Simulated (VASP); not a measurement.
Write the native input for VASP 6.6.1 that does the following.

- Task: single point
- Functional: PBE
- Potentials or basis: VASP PAW PBE potentials, release 64 (Zr_sv, Mo_sv, C)
- Cutoff: 600 eV
- k mesh: 4 × 4 × 4
- Occupations: gaussian, width 0.2 eV
- Spin: no spin polarisation
- Dipole correction: no
- Further INCAR settings: ALGO = Normal; EDIFF = 1e-06; NBANDS = 35

The structure of ZrMo2C3 lies in POSCAR:

```
ZrMo2C3
1.0
    2.7590171897      1.5929193159      3.3734031588
   -2.7590171897      1.5929193159      3.3734031588
    0.0000000000     -3.1858386357      3.3734031569
Zr Mo C
1 2 3
Direct
    0.5000000000      0.5000000000      0.5000000000
    0.2176020625      0.2176020625      0.2176020625
    0.7823979375      0.7823979375      0.7823979375
    0.0000000000      0.5000000000      0.5000000000
    0.5000000000      0.0000000000      0.5000000000
    0.5000000000      0.5000000000      0.0000000000
```

The cell was generated, and may not be a known phase.

The input as run:

INCAR

```
PREC = Accurate ; ENCUT = 600
EDIFF = 1E-6 ; ISMEAR = 0
SIGMA = 0.2 ; LREAL = False
LASPH = True ; NELM = 120
ALGO = Normal ; ISIF = 2
LWAVE = False ; LCHARG = False
GGA = PE ; NBANDS = 35
GGA_COMPAT = False
```

KPOINTS

```
regular mesh
0
Gamma
  4 4 4
```

Potentials or basis: VASP PAW PBE potentials, release 64 (Zr_sv, Mo_sv, C).

Command:

```sh
$ cat potpaw_PBE.64/Zr_sv/POTCAR potpaw_PBE.64/Mo_sv/POTCAR potpaw_PBE.64/C/POTCAR > POTCAR
$ mpirun -np 1 vasp_std > vasp.out
```

Results of the run:

- Pressure: -0.1 GPa
- Largest force: 0.080 eV/Å
- Band gap on the k mesh: zero (bands 26 and 27 overlap by 0.43 eV)

Caveat: the k points lie up to 0.36 Å⁻¹ apart.

It took 52 s on 1 thread of Intel Xeon 8481C (shared host), peak memory 0.26 GiB.
